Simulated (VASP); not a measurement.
Write the native input for VASP 6.6.1 that does the following.

| Quantity | Value |
| --- | --- |
| Task | single point |
| Functional | r2SCAN |
| Potentials or basis | VASP PAW PBE potentials, release 64 (Fe) |
| Cutoff | 660 eV |
| k mesh | 26 × 26 × 26 |
| Occupations | fermi-dirac, width 0.1 eV |
| Spin | no spin polarisation |
| Dipole correction | no |
| Further INCAR settings | ALGO = Normal; EDIFF = 1e-06; NBANDS = 10 |

Crystal: Fe.

```
Fe
1.0
    -1.38298    1.38298    1.38298
     1.38298   -1.38298    1.38298
     1.38298    1.38298   -1.38298
Fe
1
Direct
  0.00000 0.00000 0.00000
```

This cell differs from its parent crystal: volume scaled by 1.04.

These files were run (other wordings do the same):

POSCAR

```
Fe
1.0
   -1.3829786348      1.3829786348      1.3829786348
    1.3829786348     -1.3829786348      1.3829786348
    1.3829786348      1.3829786348     -1.3829786348
Fe
1
Direct
    0.0000000000      0.0000000000      0.0000000000
```

INCAR.step1

```
  ALGO = Normal
  EDIFF = 1E-5
  ENCUT = 660
  GGA = PE
  GGA_COMPAT = F
  ISMEAR = -1
  LASPH = T
  LCHARG = F
  LREAL = F
  LWAVE = T
  NBANDS = 10
  NELM = 120
  PREC = Accurate
  SIGMA = 0.1
```

INCAR.step2

```
  ALGO = Normal
  EDIFF = 1E-6
  ENCUT = 660
  GGA_COMPAT = F
  ISIF = 2
  ISMEAR = -1
  ISTART = 1
  LASPH = T
  LCHARG = F
  LMIXTAU = T
  LREAL = F
  LWAVE = F
  METAGGA = R2SCAN
  NBANDS = 10
  NELM = 120
  PREC = Accurate
  SIGMA = 0.1
```

KPOINTS

```
k-points
0
Gamma
  26 26 26
```

Potentials or basis: VASP PAW PBE potentials, release 64 (Fe).

Launch:

```bash
$ cat potpaw_PBE.64/Fe/POTCAR > POTCAR
$ cp INCAR.step1 INCAR
$ mpirun -np 1 vasp_std > vasp.out
$ cp INCAR.step2 INCAR
$ mpirun -np 1 vasp_std > vasp.out
```

Results of the run:

```json
{
  "Pressure": "-10.0 GPa",
  "Band gap on the k mesh": "zero (band 4 reaches 7.47 eV, above the bottom of band 5 at 5.43 eV)"
}
```

Caveat: the PAW data sets were made with another functional, which shifts forces and pressure a little; the run has no spin polarisation.

Wall time 3.2 min on 1 thread of Intel Xeon 6975P-C, on a shared host, peak memory 0.2 GiB.
